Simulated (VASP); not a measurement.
# TePb (Fm-3m) in VASP: notebook

TePb is run at these levels: PBE+D3(BJ); tasks: single point.

Program: VASP 6.6.1. These are calculated values, not measurements. Logs are shortened: lines on timing, memory, paths and dates and some standing lists are left out, and cuts for length are marked.

### Step 1. The cell of the first run

The structure is cubic, space group Fm-3m (No. 225). Conventional cell: a = 6.597 Å, b = 6.597 Å, c = 6.597 Å, α = 90.00°, β = 90.00°, γ = 90.00°. Within 4.3 Å of Te (site symmetry m-3m) lie 6 Pb at 3.30 Å. Within 4.3 Å of Pb (site symmetry m-3m) lie 6 Te at 3.30 Å.

### Step 2. Single point, PBE+D3(BJ) (35.88 Å³/atom)

Input file INCAR:

```
SYSTEM = TePb
  ALGO = Normal
  EDIFF = 1E-6
  ENCUT = 500
  GGA = PE
  GGA_COMPAT = .FALSE.
  ISIF = 2
  ISMEAR = 0
  IVDW = 12
  LASPH = .TRUE.
  LCHARG = .FALSE.
  LREAL = .FALSE.
  LWAVE = .FALSE.
  NBANDS = 17
  NELM = 120
  PREC = Accurate
  SIGMA = 0.02
```

Input file KPOINTS:

```
k-points
0
G
  8 8 8
  0 0 0
```

Input file POSCAR:

```
TePb
1.0
    0.0000000000      3.2982711502      3.2982711502
    3.2982711502      0.0000000000      3.2982711502
    3.2982711502      3.2982711502      0.0000000000
Te Pb
1 1
Direct
    0.5000000000      0.5000000000      0.5000000000
    0.0000000000      0.0000000000      0.0000000000
```

Potentials or basis: VASP PAW PBE potentials, release 64 (Te, Pb_d).

Started as:

```
$ cat potpaw_PBE.64/Te/POTCAR potpaw_PBE.64/Pb_d/POTCAR > POTCAR
$ mpirun -np 1 vasp_std > vasp.out
```

OUTCAR:

```text
SYSTEM = TePb
   EDIFF = 1E-6
   ENCUT = 500
   GGA = PE
   ISIF = 2
   ISMEAR = 0
   IVDW = 12
   LASPH = .TRUE.
   LREAL = .FALSE.
   NELM = 120
   PREC = Accurate
 IVDW          = 12

 ion  position               nearest neighbor table
   1  0.500  0.500  0.500-   2 3.30   2 3.30   2 3.30   2 3.30   2 3.30   2 3.30
   2  0.000  0.000  0.000-   1 3.30   1 3.30   1 3.30   1 3.30   1 3.30   1 3.30

  LATTYP: Found a face centered cubic cell.
 ALAT       =     6.5965423004

  Lattice vectors:

 A1 = (   0.0000000000,   3.2982711502,   3.2982711502)
 A2 = (   3.2982711502,   0.0000000000,   3.2982711502)
 A3 = (   3.2982711502,   3.2982711502,   0.0000000000)

Analysis of symmetry for initial positions (statically):
=====================================================================
 Subroutine PRICEL returns:
 Original cell was already a primitive cell.

 Routine SETGRP: Setting up the symmetry group for a
 face centered cubic supercell.

 Subroutine GETGRP returns: Found 48 space group operations
 (whereof 48 operations were pure point group operations)
 out of a pool of 48 trial point group operations.

The static configuration has the point symmetry O_h .

Analysis of symmetry for dynamics (positions and initial velocities):
=====================================================================
 Subroutine PRICEL returns:
 Original cell was already a primitive cell.

 Routine SETGRP: Setting up the symmetry group for a
 face centered cubic supercell.

 Subroutine GETGRP returns: Found 48 space group operations
 (whereof 48 operations were pure point group operations)
 out of a pool of 48 trial point group operations.

The dynamic configuration has the point symmetry O_h .

 Subroutine INISYM returns: Found 48 space group operations
 (whereof 48 operations are pure point group operations),
 and found     1 'primitive' translations

----------------------------------------------------------------------------------------

                                     Primitive cell

  volume of cell :      71.7611

  direct lattice vectors                    reciprocal lattice vectors
     0.000000000  3.298271150  3.298271150    -0.151594571  0.151594571  0.151594571
     3.298271150  0.000000000  3.298271150     0.151594571 -0.151594571  0.151594571
     3.298271150  3.298271150  0.000000000     0.151594571  0.151594571 -0.151594571

  length of vectors
     4.664459793  4.664459793  4.664459793     0.262569499  0.262569499  0.262569499

  position of ions in fractional coordinates (direct lattice)
     0.500000000  0.500000000  0.500000000
     0.000000000  0.000000000  0.000000000

  ion indices of the primitive-cell ions
   primitive index   ion index
                 1           1
                 2           2

----------------------------------------------------------------------------------------

 KPOINTS: k-points

Automatic generation of k-mesh.
 Grid dimensions read from file:
 generate k-points for:    8    8    8

 Generating k-lattice:

  Cartesian coordinates                     Fractional coordinates (reciprocal lattice)
    -0.018949321  0.018949321  0.018949321     0.125000000  0.000000000  0.000000000
     0.018949321 -0.018949321  0.018949321     0.000000000  0.125000000  0.000000000
     0.018949321  0.018949321 -0.018949321     0.000000000  0.000000000  0.125000000

  Length of vectors
     0.032821187  0.032821187  0.032821187

  Shift w.r.t. Gamma in fractional coordinates (k-lattice)
     0.000000000  0.000000000  0.000000000

 Subroutine IBZKPT returns following result:
 ===========================================

 Found     29 irreducible k-points:

 Following reciprocal coordinates:
            Coordinates               Weight
  0.000000  0.000000  0.000000      1.000000
  0.125000  0.000000  0.000000      8.000000
  0.250000  0.000000  0.000000      8.000000
  0.375000  0.000000  0.000000      8.000000
  0.500000  0.000000  0.000000      4.000000
  0.125000  0.125000  0.000000      6.000000
[... 16 lines left out ...]
  0.500000  0.250000  0.125000     48.000000
 -0.375000  0.250000  0.125000     24.000000
 [... further k-points ...]
   k-points           NKPTS =     29   k-points in BZ     NKDIM =     29   number of bands    NBANDS=     17
   number of dos      NEDOS =    301   number of ions     NIONS =      2
   total plane-waves  NPLWV =  46656
   dimension x,y,z NGX =    36 NGY =   36 NGZ =   36
   dimension x,y,z NGXF=    72 NGYF=   72 NGZF=   72
   ions per type =               1   1
   NGX,Y,Z   is equivalent  to a cutoff of  12.83, 12.83, 12.83 a.u.
   NGXF,Y,Z  is equivalent  to a cutoff of  25.66, 25.66, 25.66 a.u.
 SYSTEM =  TePb
   PREC   = accura    normal or accurate (medium, high low for compatibility)
   ISTART =      0    job   : 0-new  1-cont  2-samecut
   ICHARG =      2    charge: 1-file 2-atom 10-const
   ISPIN  =      1    spin polarized calculation?
   LNONCOLLINEAR =      F non collinear calculations
   LSORBIT =      F    spin-orbit coupling
   LASPH  =      T    aspherical Exc in radial PAW
   ENCUT  =  500.0 eV  36.75 Ry    6.06 a.u.   8.50  8.50  8.50*2*pi/ulx,y,z
   NELM   =    120;   NELMIN=  2; NELMDL= -5     # of ELM steps
   EDIFF  = 0.1E-05   stopping-criterion for ELM
   LREAL  =      F    real-space projection
   EDIFFG = 0.1E-04   stopping-criterion for IOM
   NSW    =      0    number of steps for IOM
   IBRION =     -1    ionic relax: 0-MD 1-quasi-New 2-CG
   NFREE  =      0    steps in history (QN), initial steepest desc. (CG)
   ISIF   =      2    stress and relaxation
   ISYM   =      2    0-nonsym 1-usesym 2-fastsym
   POTIM  = 0.5000    time-step for ionic-motion
   TEBEG  =    0.0;   TEEND  =   0.0 temperature during run
   PSTRESS=    0.0 pullay stress
   NELECT =      20.0000    total number of electrons
   NUPDOWN=      -1.0000    fix difference up-down
   EMIN   =  10.00;   EMAX   =-10.00  energy-range for DOS
   EFERMI =   0.00;   METHOD = LEGACY
   ISMEAR =     0;   SIGMA  =   0.02  broadening in eV -4-tet -1-fermi 0-gaus
   EFERMI_NEDOS =   21; number of points for ismear=-14 and -15
   IALGO  =     38    algorithm
   IMIX   =      4    mixing-type and parameters
     AMIX     =   0.40;   BMIX     =  1.00
     AMIX_MAG =   1.60;   BMIX_MAG =  1.00
  volume/ion in A,a.u.               =      35.88       242.13
  Fermi-wavevector in a.u.,A,eV,Ry     =   1.069355  2.020787 15.558529  1.143520
  Thomas-Fermi vector in A             =   2.205032
   LORBIT       =      0    0 simple, 1 ext, 2 COOP (PROOUT), +10 PAW based schemes
   GGA     = PE    functional components
   LHFCALC =     F    Hartree Fock is set to
   AEXX    =    0.0000 exact exchange contribution
   IVDW    =    12    specifies the selected vdW correction
   LEPSILON=     F    determine dielectric tensor
   LRPA    =     F    only Hartree local field effects (RPA)
 non-spin polarized calculation
 Gauss-broadening in eV      SIGMA  =   0.02
  energy-cutoff  :      500.00
  volume of cell :       71.76
 maximum number of plane-waves:      1841
 NGX is ok and might be reduce to    36

 number of electron      19.9999997 magnetization

 Free energy of the ion-electron system (eV)
  ---------------------------------------------------
  ext. energy  EPLUGINS =         0.00000000
  ---------------------------------------------------
  free energy    TOTEN  =        -7.52171540 eV

  energy without entropy =       -7.52171540  energy(sigma->0) =       -7.52171540

 E-fermi :   4.9575     XC(G=0):  -9.0247

 val. band max:        4.8426088161   @ k =   0.5000   0.0000   0.0000
 cond. band min:       5.6968851914   @ k =   0.5000   0.0000   0.0000
 fundamental gap:      0.8542763753
 Fermi energy:         4.9574714606

 k-point     1 :       0.0000    0.0000    0.0000
  band No.  band energies     occupation
      1     -11.7831      2.00000
      2     -11.7831      2.00000
      3     -11.7784      2.00000
      4     -11.7784      2.00000
      5     -11.7784      2.00000
      6      -6.6751      2.00000
[... 9 lines left out ...]
     16      10.7851      0.00000
     17      12.2042      0.00000

 k-point     2 :       0.1250    0.0000    0.0000
  band No.  band energies     occupation
      1     -11.7845      2.00000
      2     -11.7845      2.00000
      3     -11.7780      2.00000
      4     -11.7766      2.00000
      5     -11.7766      2.00000
      6      -6.5527      2.00000
[... 9 lines left out ...]
     16      11.0630      0.00000
     17      13.1296      0.00000

 k-point     3 :       0.2500    0.0000    0.0000
  band No.  band energies     occupation
      1     -11.7884      2.00000
      2     -11.7884      2.00000
      3     -11.7771      2.00000
      4     -11.7718      2.00000
      5     -11.7718      2.00000
      6      -6.2029      2.00000
[... 9 lines left out ...]
     16      11.8275      0.00000
     17      14.8643      0.00000

 k-point     4 :       0.3750    0.0000    0.0000
  band No.  band energies     occupation
      1     -11.7925      2.00000
      2     -11.7925      2.00000
      3     -11.7764      2.00000
      4     -11.7668      2.00000
      5     -11.7668      2.00000
      6      -5.7080      2.00000
[... 9 lines left out ...]
     16      13.0015      0.00000
     17      15.2972      0.00000
[... 343 lines left out ...]
      1     -11.7987      2.00000
      2     -11.7839      2.00000
      3     -11.7791      2.00000
      4     -11.7689      2.00000
      5     -11.7677      2.00000
      6      -5.9200      2.00000
[... 9 lines left out ...]
     16      13.4047      0.00000
     17      13.8197      0.00000

 k-point    23 :       0.5000    0.2500    0.1250
  band No.  band energies     occupation
      1     -11.8025      2.00000
      2     -11.7870      2.00000
      3     -11.7761      2.00000
      4     -11.7675      2.00000
      5     -11.7646      2.00000
      6      -5.4888      2.00000
[... 9 lines left out ...]
     16      13.7390      0.00000
     17      14.7489      0.00000

 k-point    24 :      -0.3750    0.2500    0.1250
  band No.  band energies     occupation
      1     -11.8037      2.00000
      2     -11.7887      2.00000
      3     -11.7732      2.00000
      4     -11.7690      2.00000
      5     -11.7629      2.00000
      6      -5.2403      2.00000
[... 9 lines left out ...]
     16      14.6208      0.00000
     17      14.8903      0.00000

 [... further k-points ...]

------------------------ aborting loop because EDIFF is reached ----------------------------------------

 Edisp (eV)   -0.75729

 E8    (eV) :    -0.3670

  FORCE on cell =-STRESS in cart. coord.  units (eV):
  Direction    XX          YY          ZZ          XY          YZ          ZX
  --------------------------------------------------------------------------------------
  -------------------------------------------------------------------------------------
  Total      -0.82531    -0.82531    -0.82531     0.00000     0.00000    -0.00000
  in kB     -18.42630   -18.42630   -18.42630     0.00000     0.00000    -0.00000
  external pressure =      -18.43 kB  Pullay stress =        0.00 kB

 VOLUME and BASIS-vectors are now :
 -----------------------------------------------------------------------------
  energy-cutoff  :      500.00
  volume of cell :       71.76
      direct lattice vectors                 reciprocal lattice vectors
     0.000000000  3.298271150  3.298271150    -0.151594571  0.151594571  0.151594571
     3.298271150  0.000000000  3.298271150     0.151594571 -0.151594571  0.151594571
     3.298271150  3.298271150  0.000000000     0.151594571  0.151594571 -0.151594571

 POSITION                                       TOTAL-FORCE (eV/Angst)
 -----------------------------------------------------------------------------------
      3.29827      3.29827      3.29827         0.000000      0.000000     -0.000000
      0.00000      0.00000      0.00000         0.000000      0.000000      0.000000
 -----------------------------------------------------------------------------------
    total drift:                               -0.000000      0.000000      0.000000

  FREE ENERGIE OF THE ION-ELECTRON SYSTEM (eV)
  ---------------------------------------------------
  free  energy   TOTEN  =        -8.2790051581 eV

  energy  without entropy=       -8.2790051581  energy(sigma->0) =       -8.27900516
```

Wall time 28 s (1 thread of Intel Xeon Platinum 8259CL at 2.50GHz (Skylake/Cascade Lake), shared host); peak memory 0.22 GiB.

Results:

* Free energy: -8.2790 eV
* Pressure: -1.8 GPa
* Band gap on the k mesh: 0.85 eV
* Dispersion energy per atom: -0.379 eV

Levels at points of the mesh, in eV from the valence-band top:
| k point | band 8 | band 9 | band 10 | band 11 | band 12 | band 13 |
| --- | --- | --- | --- | --- | --- | --- |
| (0.00, 0.00, 0.00) | -1.11 | -1.11 | -1.11 | 4.01 | 4.01 | 4.01 |
| (0.50, 0.00, 0.00) | -0.69 | -0.69 | 0.00 | 0.85 | 1.42 | 1.42 |
| (0.50, 0.50, 0.00) | -4.02 | -2.45 | -2.45 | 3.56 | 5.26 | 5.26 |

Caveat: spin-orbit coupling is left out, which moves the levels of the heavy elements. A k mesh can miss the band edges.

### Step 3. Single point, PBE+D3(BJ) (36.90 Å³/atom)

This run uses another cell than the first one, of 36.90 Å³/atom.

Input file INCAR:

```
SYSTEM = TePb
ALGO     = Normal         ! electronic algorithm
EDIFF    = 1E-6           ! SCF threshold, eV
ENCUT    = 500            ! plane-wave cutoff, eV
GGA      = PE             ! functional
GGA_COMPAT= .FALSE.      
ISIF     = 2              ! what is computed and relaxed
ISMEAR   = 0              ! smearing method
IVDW     = 12             ! dispersion correction
LASPH    = .TRUE.         ! aspherical terms in the spheres
LCHARG   = .TRUE.         ! write CHGCAR
LELF     = .TRUE.         ! ELF
LREAL    = .FALSE.        ! projectors in reciprocal space
LVHAR    = .TRUE.       
LWAVE    = .FALSE.        ! write WAVECAR
NBANDS   = 17             ! bands
NELM     = 120            ! most SCF steps
PREC     = Accurate       ! precision mode
SIGMA    = 0.02           ! smearing width, eV
```

KPOINTS is that of step 2.

Input file POSCAR:

```
TePb
1.0
    0.0000000000      3.3290979010      3.3290979010
    3.3290979010      0.0000000000      3.3290979010
    3.3290979010      3.3290979010      0.0000000000
Te Pb
1 1
Direct
    0.5000000000      0.5000000000      0.5000000000
    0.0000000000      0.0000000000      0.0000000000
```

Potentials or basis: VASP PAW PBE potentials, release 64 (Te, Pb_d).

Started as:

```
$ cat potpaw_PBE.64/Te/POTCAR potpaw_PBE.64/Pb_d/POTCAR > POTCAR
$ mpirun -np 1 vasp_std > vasp.out
```

Run time: 32 s. Hardware: 1 thread of Intel Xeon Platinum 8259CL at 2.50GHz (Skylake/Cascade Lake), shared host; peak memory 0.22 GiB.

The run converged. Its results:

| Item | Value |
| --- | --- |
| Free energy | -8.2576 eV |
| Pressure | -1.5 GPa |
| Band gap on the k mesh | 0.90 eV |
| Dispersion energy per atom | -0.374 eV |

Levels at points of the mesh, in eV from the valence-band top:
| k point | band 8 | band 9 | band 10 | band 11 | band 12 | band 13 |
| --- | --- | --- | --- | --- | --- | --- |
| (0.00, 0.00, 0.00) | -1.01 | -1.01 | -1.01 | 3.97 | 3.97 | 3.97 |
| (0.50, 0.00, 0.00) | -0.61 | -0.61 | 0.00 | 0.90 | 1.48 | 1.48 |
| (0.50, 0.50, 0.00) | -3.81 | -2.30 | -2.30 | 3.67 | 5.16 | 5.16 |

Caveat: spin-orbit coupling is left out, which moves the levels of the heavy elements. A k mesh can miss the band edges.
